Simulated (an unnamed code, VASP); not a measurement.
Two plane-wave programs on AgBr

Contents of INCAR:

```
SYSTEM = AgBr
PREC = Accurate
ENCUT = 500
EDIFF = 1E-6
ISMEAR = -1
SIGMA = 0.05
LREAL = .False.
LASPH = .True.
NELM = 120
ALGO = Normal
ISIF = 2
LWAVE = .False.
LCHARG = .False.
GGA = PS
IVDW = 13
NBANDS = 16
GGA_COMPAT = .False.
```

File KPOINTS:

```
Automatic mesh
0
Gamma
  8 8 8
  0 0 0
```

POSCAR

```
AgBr
1.0
    0.0000000000      2.8891581698      2.8891581698
    2.8891581698      0.0000000000      2.8891581698
    2.8891581698      2.8891581698      0.0000000000
Ag Br
1 1
Direct
    0.0000000000      0.0000000000      0.0000000000
    0.5000000000      0.5000000000      0.5000000000
```

Contents of input.yaml:

```yaml
crystal:
  lattice:
    - [0.0, 2.8891581698, 2.8891581698]
    - [2.8891581698, 0.0, 2.8891581698]
    - [2.8891581698, 2.8891581698, 0.0]
  atoms:
    - { symbol: Ag, position: [0.0, 0.0, 0.0] }
    - { symbol: Br, position: [0.5, 0.5, 0.5] }
hamiltonian:
  xc: pbesol
  pseudopotentials: { kind: paw }
  dispersion: d4
kpoints:
  mp_grid: { grid: [8, 8, 8] }
scf:
  occupations: { method: fermi_dirac, width: 0.05 }
output:
  forces: true
  stress: true
  eigenvalues: true
```

Alike in both runs: task single point; functional PBEsol; dispersion D4; k mesh 8 × 8 × 8; occupations fermi-dirac, width 0.05 eV; no spin polarisation.

```csv
,VASP,unnamed code
version,VASP 6.6.1,unnamed code
potentials or method,"VASP PAW PBE potentials, release 64 (Ag, Br)",unnamed-code PAW
plane-wave cutoff (eV),500,420
valence electrons in the cell,18,26
```

```tsv
	VASP	unnamed code	unnamed code less VASP
gap on the k mesh at the Fermi level (eV)	0.51	0.51	0.000
least direct gap on the mesh (eV)	2.39	2.39	+0.001
pressure (GPa)	-3.8	-3.8	+0.02
```

VASP's potentials were made for PBE, not for PBEsol. VASP's potentials hold 18 valence electrons a cell and the unnamed code's 26, so a difference there can come from the potentials and not from the codes.

Cost of the runs:

|  | VASP | unnamed code |
| --- | --- | --- |
| wall time | not given | 0.75 s |
| run on | 1 core | 2 threads |
| processor | Intel Xeon 8259CL | AMD EPYC 7B13 (Zen 3) |
| launch command | `mpirun -np 1 vasp_std > vasp.out` | `dft run input.yaml --threads 2 --pin off --max-ram 5120MiB --backend cpu --events-out ev --progress --plain --runs-dir out` |

Each time is that of a single run on a host shared with other jobs, which can slow it. A run may also have computed things that aren't shown. The unnamed code was a development build. These times show the scale of the cost.
